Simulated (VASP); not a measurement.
ZnGeP2:

```
CELL_PARAMETERS angstrom
-2.73000 2.73000 5.38000
2.73000 -2.73000 5.38000
2.73000 2.73000 -5.38000
ATOMIC_POSITIONS crystal
Zn 0.00000 0.00000 0.00000
Zn 0.75000 0.25000 0.50000
Ge 0.50000 0.50000 0.00000
Ge 0.25000 0.75000 0.50000
P 0.37500 0.38900 0.51400
P 0.61100 0.12500 0.98600
P 0.87500 0.86100 0.48600
P 0.13900 0.62500 0.01400
```

```yaml
Program: VASP 6.6.1
Task: relaxation of cell and atoms
Functional: LDA
Potentials_or_basis: VASP PAW LDA potentials, release 64 (Zn, Ge_d, P)
Cutoff: 500 eV
k_mesh: 6 × 6 × 6
Occupations: fermi-dirac, width 0.02 eV
Spin: no spin polarisation
```

At the start: pressure -2.9 GPa; volume 20.05 Å³/atom.

Task: Where does the relaxation end?

Result: Over 12 steps the energy falls by 21.5 meV/atom and the volume is 19.21 Å³/atom (-4.2 %); space group I-42d (No. 122, to 0.1 Å) before and after.

Step by step:
```csv
step,energy change (eV),largest force (eV/Å),pressure (GPa),volume (Å³)
1,0.0000,0.7331,-2.90,160.39
2,-0.1333,0.4627,1.24,152.12
3,-0.1333,0.4582,1.30,152.00
4,-0.1710,0.0453,0.26,153.29
5,-0.1715,0.0078,0.12,153.46
6,-0.1721,0.0047,-0.05,153.77
7,-0.1721,0.0077,-0.08,153.85
8,-0.1721,0.0137,-0.18,154.00
9,-0.1721,0.0089,-0.10,153.88
10,-0.1723,0.0119,0.02,153.68
11,-0.1723,0.0118,0.00,153.68
12,-0.1723,0.0043,0.00,153.69
```

Final structure:
```
Zn Ge P
1.0
    -2.68905    2.68905    5.31351
     2.68905   -2.68905    5.31351
     2.68905    2.68905   -5.31351
Zn Ge P
2 2 4
Direct
  0.00000 0.00000 0.00000
  0.75000 0.25000 0.50000
  0.50000 0.50000 0.00000
  0.25000 0.75000 0.50000
  0.37500 0.37587 0.50087
  0.62413 0.12500 0.99913
  0.87500 0.87413 0.49913
  0.12587 0.62500 0.00087
```

Run time: a run of the LDA cell relaxation behind this (8 atoms in its input) took 13 min of wall time on one MPI rank of Intel Xeon 6975P-C (Granite Rapids). Launch command: `mpirun -np 1 vasp_std > vasp.out`. The host was shared with other jobs.
